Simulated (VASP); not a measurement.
# BTeAsWSe (an interface model) in VASP: single point with PBEsol+D3(BJ)

Aim: the single point of BTeAsWSe (an interface model) with PBEsol+D3(BJ).

Program: VASP 6.6.1. These are calculated values, not measurements. Logs are shortened: lines on timing, memory, paths and dates and some standing lists are left out, and cuts for length are marked.

## Step 1: The cell of the first run

The cell holds layers of an interface, 5 atoms: a = 3.344 Å, b = 3.344 Å, c = 21.680 Å, α = 90.00°, β = 90.00°, γ = 120.00°.

## Step 2: Single point, PBEsol+D3(BJ)

INCAR

```
SYSTEM = BTeAsWSe
PREC = Accurate ; ENCUT = 420
EDIFF = 1E-6 ; ISMEAR = 0
SIGMA = 0.04 ; LREAL = .FALSE.
LASPH = .TRUE. ; NELM = 120
ALGO = Normal ; ISIF = 2
LWAVE = .FALSE. ; LCHARG = .FALSE.
LDIPOL = .TRUE. ; IDIPOL = 3
DIPOL = 0.5 0.5 0.517 ; GGA = PS
IVDW = 12 ; NBANDS = 25
GGA_COMPAT = .FALSE. ; NELMDL = -8
```

KPOINTS

```
Automatic mesh
0
G
  12 12 1
  0 0 0
```

POSCAR

```
BTeAsWSe
1.0
    3.3444425135      0.0000000000      0.0000000000
   -1.6722212568      2.8963721782      0.0000000000
    0.0000000000      0.0000000000     21.6800000000
Se W Te B As
1 1 1 1 1
Direct
    0.6666666667      0.3333333333      0.3436316685
    0.3333333333      0.6666666667      0.4187682600
    0.6666666667      0.3333333333      0.5054741138
    0.3333333333      0.6666666667      0.6592058489
    0.0000000000      0.0000000000      0.6564071938
```

Potentials or basis: VASP PAW PBE potentials, release 64 (Se, W_sv, Te, B, As).

The run is started by

```bash
$ cat potpaw_PBE.64/Se/POTCAR potpaw_PBE.64/W_sv/POTCAR potpaw_PBE.64/Te/POTCAR potpaw_PBE.64/B/POTCAR potpaw_PBE.64/As/POTCAR > POTCAR
$ mpirun -np 1 vasp_std > vasp.out
```

OUTCAR:

```text
SYSTEM = BTeAsWSe
   PREC = Accurate
   ENCUT = 420
   EDIFF = 1E-6
   ISMEAR = 0
   LREAL = .FALSE.
   LASPH = .TRUE.
   NELM = 120
   ISIF = 2
   GGA = PS
   IVDW = 12
   NELMDL = -8
 IVDW          = 12

 ion  position               nearest neighbor table
   1  0.667  0.333  0.344-   2 2.53   2 2.53   2 2.53
   2  0.333  0.667  0.419-   1 2.53   1 2.53   1 2.53   3 2.69   3 2.69   3 2.69
   3  0.667  0.333  0.505-   2 2.69   2 2.69   2 2.69
   4  0.333  0.667  0.659-   5 1.93   5 1.93   5 1.93
   5  0.000  0.000  0.656-   4 1.93   4 1.93   4 1.93

  LATTYP: Found a hexagonal cell.
 ALAT       =     3.3444425135
 C/A-ratio  =     6.4823957692

  Lattice vectors:

 A1 = (   3.3444425135,   0.0000000000,   0.0000000000)
 A2 = (  -1.6722212568,   2.8963721782,   0.0000000000)
 A3 = (   0.0000000000,   0.0000000000,  21.6800000000)

Analysis of symmetry for initial positions (statically):
=====================================================================
 Subroutine PRICEL returns:
 Original cell was already a primitive cell.

 Routine SETGRP: Setting up the symmetry group for a
 hexagonal supercell.

 Subroutine GETGRP returns: Found  6 space group operations
 (whereof  6 operations were pure point group operations)
 out of a pool of 24 trial point group operations.

The static configuration has the point symmetry C_3v.

Analysis of symmetry for dynamics (positions and initial velocities):
=====================================================================
 Subroutine PRICEL returns:
 Original cell was already a primitive cell.

 Routine SETGRP: Setting up the symmetry group for a
 hexagonal supercell.

 Subroutine GETGRP returns: Found  6 space group operations
 (whereof  6 operations were pure point group operations)
 out of a pool of 24 trial point group operations.

The dynamic configuration has the point symmetry C_3v.

 Subroutine INISYM returns: Found  6 space group operations
 (whereof  6 operations are pure point group operations),
 and found     1 'primitive' translations

----------------------------------------------------------------------------------------

                                     Primitive cell

  volume of cell :     210.0087

  direct lattice vectors                    reciprocal lattice vectors
     3.344442514  0.000000000  0.000000000     0.299003495  0.172629748  0.000000000
    -1.672221257  2.896372178  0.000000000     0.000000000  0.345259497  0.000000000
     0.000000000  0.000000000 21.680000000     0.000000000  0.000000000  0.046125461

  length of vectors
     3.344442514  3.344442514 21.680000000     0.345259497  0.345259497  0.046125461

  position of ions in fractional coordinates (direct lattice)
     0.666666667  0.333333333  0.343631669
     0.333333333  0.666666667  0.418768260
     0.666666667  0.333333333  0.505474114
     0.333333333  0.666666667  0.659205849
     0.000000000  0.000000000  0.656407194

  ion indices of the primitive-cell ions
   primitive index   ion index
                 1           1
                 2           2
                 3           3
                 4           4
                 5           5

----------------------------------------------------------------------------------------

 KPOINTS: Automatic mesh

Automatic generation of k-mesh.
 Grid dimensions read from file:
 generate k-points for:   12   12    1

 Generating k-lattice:

  Cartesian coordinates                     Fractional coordinates (reciprocal lattice)
     0.024916958  0.014385812  0.000000000     0.083333333  0.000000000  0.000000000
     0.000000000  0.028771625  0.000000000     0.000000000  0.083333333  0.000000000
     0.000000000  0.000000000  0.046125461     0.000000000  0.000000000  1.000000000

  Length of vectors
     0.028771625  0.028771625  0.046125461

  Shift w.r.t. Gamma in fractional coordinates (k-lattice)
     0.000000000  0.000000000  0.000000000

 Subroutine IBZKPT returns following result:
 ===========================================

 Found     19 irreducible k-points:

 Following reciprocal coordinates:
            Coordinates               Weight
  0.000000  0.000000  0.000000      1.000000
  0.083333 -0.000000  0.000000      6.000000
  0.166667 -0.000000  0.000000      6.000000
  0.250000 -0.000000  0.000000      6.000000
  0.333333 -0.000000  0.000000      6.000000
  0.416667 -0.000000  0.000000      6.000000
[... 11 lines left out ...]
  0.333333  0.250000  0.000000     12.000000
  0.333333  0.333333  0.000000      2.000000
   k-points           NKPTS =     19   k-points in BZ     NKDIM =     19   number of bands    NBANDS=     25
   number of dos      NEDOS =    301   number of ions     NIONS =      5
   total plane-waves  NPLWV =  86400
   dimension x,y,z NGX =    24 NGY =   24 NGZ =  150
   dimension x,y,z NGXF=    48 NGYF=   48 NGZF=  300
   ions per type =               1   1   1   1   1
   NGX,Y,Z   is equivalent  to a cutoff of  11.93, 11.93, 11.50 a.u.
   NGXF,Y,Z  is equivalent  to a cutoff of  23.86, 23.86, 23.00 a.u.
 SYSTEM =  BTeAsWSe
   PREC   = accura    normal or accurate (medium, high low for compatibility)
   ISTART =      0    job   : 0-new  1-cont  2-samecut
   ICHARG =      2    charge: 1-file 2-atom 10-const
   ISPIN  =      1    spin polarized calculation?
   LNONCOLLINEAR =      F non collinear calculations
   LSORBIT =      F    spin-orbit coupling
   LASPH  =      T    aspherical Exc in radial PAW
   ENCUT  =  420.0 eV  30.87 Ry    5.56 a.u.   5.59  5.59 36.23*2*pi/ulx,y,z
   NELM   =    120;   NELMIN=  2; NELMDL= -8     # of ELM steps
   EDIFF  = 0.1E-05   stopping-criterion for ELM
   LREAL  =      F    real-space projection
   EDIFFG = 0.1E-04   stopping-criterion for IOM
   NSW    =      0    number of steps for IOM
   IBRION =     -1    ionic relax: 0-MD 1-quasi-New 2-CG
   NFREE  =      0    steps in history (QN), initial steepest desc. (CG)
   ISIF   =      2    stress and relaxation
   ISYM   =      2    0-nonsym 1-usesym 2-fastsym
   POTIM  = 0.5000    time-step for ionic-motion
   TEBEG  =    0.0;   TEEND  =   0.0 temperature during run
   PSTRESS=    0.0 pullay stress
   NELECT =      34.0000    total number of electrons
   NUPDOWN=      -1.0000    fix difference up-down
   EMIN   =  10.00;   EMAX   =-10.00  energy-range for DOS
   EFERMI =   0.00;   METHOD = LEGACY
   ISMEAR =     0;   SIGMA  =   0.04  broadening in eV -4-tet -1-fermi 0-gaus
   EFERMI_NEDOS =   21; number of points for ismear=-14 and -15
   IALGO  =     38    algorithm
   IMIX   =      4    mixing-type and parameters
     AMIX     =   0.40;   BMIX     =  1.00
     AMIX_MAG =   1.60;   BMIX_MAG =  1.00
  volume/ion in A,a.u.               =      42.00       283.44
  Fermi-wavevector in a.u.,A,eV,Ry     =   0.892254  1.686116 10.831841  0.796118
  Thomas-Fermi vector in A             =   2.014180
   LORBIT       =      0    0 simple, 1 ext, 2 COOP (PROOUT), +10 PAW based schemes
   GGA     = PS    functional components
   LHFCALC =     F    Hartree Fock is set to
   AEXX    =    0.0000 exact exchange contribution
   IVDW    =    12    specifies the selected vdW correction
   LEPSILON=     F    determine dielectric tensor
   LRPA    =     F    only Hartree local field effects (RPA)
 non-spin polarized calculation
 Gauss-broadening in eV      SIGMA  =   0.04
  energy-cutoff  :      420.00
  volume of cell :      210.01
 maximum number of plane-waves:      4153
 NGX is ok and might be reduce to    24
   NGX = 11   NGY = 11   NGZ = 73

 dipolmoment           0.000000      0.000000      0.025947 electrons x Angstroem

 number of electron      33.9999999 magnetization

 dipolmoment           0.000000      0.000000     -0.034389 electrons x Angstroem

 Free energy of the ion-electron system (eV)
  ---------------------------------------------------
  ext. energy  EPLUGINS =         0.00000000
  ---------------------------------------------------
  free energy    TOTEN  =       -33.32304366 eV

  energy without entropy =      -33.32280965  energy(sigma->0) =      -33.32292665

 E-fermi :   0.5014     XC(G=0):  -5.3882

 val. band max:        0.4616794704   @ k =   0.3333   0.3333   0.0000
 cond. band min:       0.5410923479   @ k =   0.3333   0.3333   0.0000
 fundamental gap:      0.0794128775
 Fermi energy:         0.5013859090

 k-point     1 :       0.0000    0.0000    0.0000
  band No.  band energies     occupation
      1     -73.5072      2.00000
      2     -37.7842      2.00000
      3     -37.6450      2.00000
      4     -37.6450      2.00000
      5     -14.1773      2.00000
      6     -13.9755      2.00000
[... 17 lines left out ...]
     24       4.8793      0.00000
     25       4.8793      0.00000

 k-point     2 :       0.0833   -0.0000    0.0000
  band No.  band energies     occupation
      1     -73.5067      2.00000
      2     -37.7816      2.00000
      3     -37.6583      2.00000
      4     -37.6482      2.00000
      5     -14.0753      2.00000
      6     -13.8786      2.00000
[... 17 lines left out ...]
     24       5.2028      0.00000
     25       5.2808      0.00000

 k-point     3 :       0.1667   -0.0000    0.0000
  band No.  band energies     occupation
      1     -73.5052      2.00000
      2     -37.7745      2.00000
      3     -37.6945      2.00000
      4     -37.6567      2.00000
      5     -13.7752      2.00000
      6     -13.6032      2.00000
[... 17 lines left out ...]
     24       5.6951      0.00000
     25       5.8809      0.00000

 k-point     4 :       0.2500   -0.0000    0.0000
  band No.  band energies     occupation
      1     -73.5031      2.00000
      2     -37.7649      2.00000
      3     -37.7435      2.00000
      4     -37.6684      2.00000
      5     -13.2995      2.00000
      6     -13.1946      2.00000
[... 17 lines left out ...]
     24       5.2833      0.00000
     25       6.2535      0.00000

 k-point     5 :       0.3333   -0.0000    0.0000
  band No.  band energies     occupation
      1     -73.5011      2.00000
      2     -37.7922      2.00000
      3     -37.7550      2.00000
      4     -37.6800      2.00000
      5     -12.8012      2.00000
      6     -12.6322      2.00000
[... 17 lines left out ...]
     24       5.8079      0.00000
     25       6.2554      0.00000

 k-point     6 :       0.4167   -0.0000    0.0000
  band No.  band energies     occupation
      1     -73.4996      2.00000
      2     -37.8274      2.00000
      3     -37.7479      2.00000
      4     -37.6884      2.00000
      5     -12.4617      2.00000
      6     -11.9670      2.00000
[... 17 lines left out ...]
     24       4.9665      0.00000
     25       6.6182      0.00000
[... 253 lines left out ...]
 k-point    16 :       0.4167    0.1667    0.0000
  band No.  band energies     occupation
      1     -73.4986      2.00000
      2     -37.8244      2.00000
      3     -37.7431      2.00000
      4     -37.7219      2.00000
      5     -12.2369      2.00000
      6     -11.4029      2.00000
[... 17 lines left out ...]
     24       5.1060      0.00000
     25       6.9327      0.00000

 k-point    17 :       0.2500    0.2500    0.0000
  band No.  band energies     occupation
      1     -73.4991      2.00000
      2     -37.8043      2.00000
      3     -37.7453      2.00000
      4     -37.7283      2.00000
      5     -12.3515      2.00000
      6     -11.7711      2.00000
[... 17 lines left out ...]
     24       5.9331      0.00000
     25       7.0067      0.00000

 k-point    18 :       0.3333    0.2500    0.0000
  band No.  band energies     occupation
      1     -73.4983      2.00000
      2     -37.8067      2.00000
      3     -37.7479      2.00000
      4     -37.7418      2.00000
      5     -12.1802      2.00000
      6     -11.2812      2.00000
[... 17 lines left out ...]
     24       6.0425      0.00000
     25       6.6478      0.00000

 k-point    19 :       0.3333    0.3333    0.0000
  band No.  band energies     occupation
      1     -73.4980      2.00000
      2     -37.7915      2.00000
      3     -37.7712      2.00000
      4     -37.7405      2.00000
      5     -12.1186      2.00000
      6     -11.0854      2.00000
[... 17 lines left out ...]
     24       6.2011      0.00000
     25       6.9272      0.00000

------------------------ aborting loop because EDIFF is reached ----------------------------------------

 vacuum level on the upper side and lower side of the slab       (xc-potential included)        -0.503         0.121

 Edisp (eV)   -1.54103

 E8    (eV) :    -1.0576

  FORCE on cell =-STRESS in cart. coord.  units (eV):
  Direction    XX          YY          ZZ          XY          YZ          ZX
  --------------------------------------------------------------------------------------
  -------------------------------------------------------------------------------------
  Total       0.39073     0.39073     0.13091    -0.00000    -0.00000    -0.00000
  in kB       2.98094     2.98094     0.99875    -0.00000    -0.00000    -0.00000
  external pressure =        2.32 kB  Pullay stress =        0.00 kB

 VOLUME and BASIS-vectors are now :
 -----------------------------------------------------------------------------
  energy-cutoff  :      420.00
  volume of cell :      210.01
      direct lattice vectors                 reciprocal lattice vectors
     3.344442514  0.000000000  0.000000000     0.299003495  0.172629748  0.000000000
    -1.672221257  2.896372178  0.000000000     0.000000000  0.345259497  0.000000000
     0.000000000  0.000000000 21.680000000     0.000000000  0.000000000  0.046125461

 POSITION                                       TOTAL-FORCE (eV/Angst)
 -----------------------------------------------------------------------------------
      1.67222      0.96546      7.44993         0.000000     -0.000000     -0.056305
     -0.00000      1.93091      9.07890         0.000000     -0.000000      0.014453
      1.67222      0.96546     10.95868         0.000000     -0.000000      0.040917
     -0.00000      1.93091     14.29158        -0.000000      0.000000      0.007795
      0.00000      0.00000     14.23091         0.000000     -0.000000     -0.006859
 -----------------------------------------------------------------------------------
    total drift:                               -0.000000      0.000000      0.000188

  FREE ENERGIE OF THE ION-ELECTRON SYSTEM (eV)
  ---------------------------------------------------
  free  energy   TOTEN  =       -34.8640719280 eV

  energy  without entropy=      -34.8638379154  energy(sigma->0) =      -34.86395492

 vacuum level on the upper side and lower side of the slab         4.833         5.457
```

Wall time 4.6 min (1 thread of Intel Xeon 8259CL, shared host); peak memory 0.36 GiB.

What came out:

- Free energy: -34.8641 eV
- Largest force: 0.056 eV/Å
- Band gap on the k mesh: 0.08 eV
- Dispersion energy per atom: -0.308 eV

Forces on the atoms (eV/Å):
```
Se   0.000  0.000 -0.056
W    0.000  0.000  0.014
Te   0.000  0.000  0.041
B    0.000  0.000  0.008
As   0.000  0.000 -0.007
```

Caveat: the PAW data sets were made with another functional, which shifts forces and pressure a little; spin-orbit coupling is left out, which moves the levels of the heavy elements.
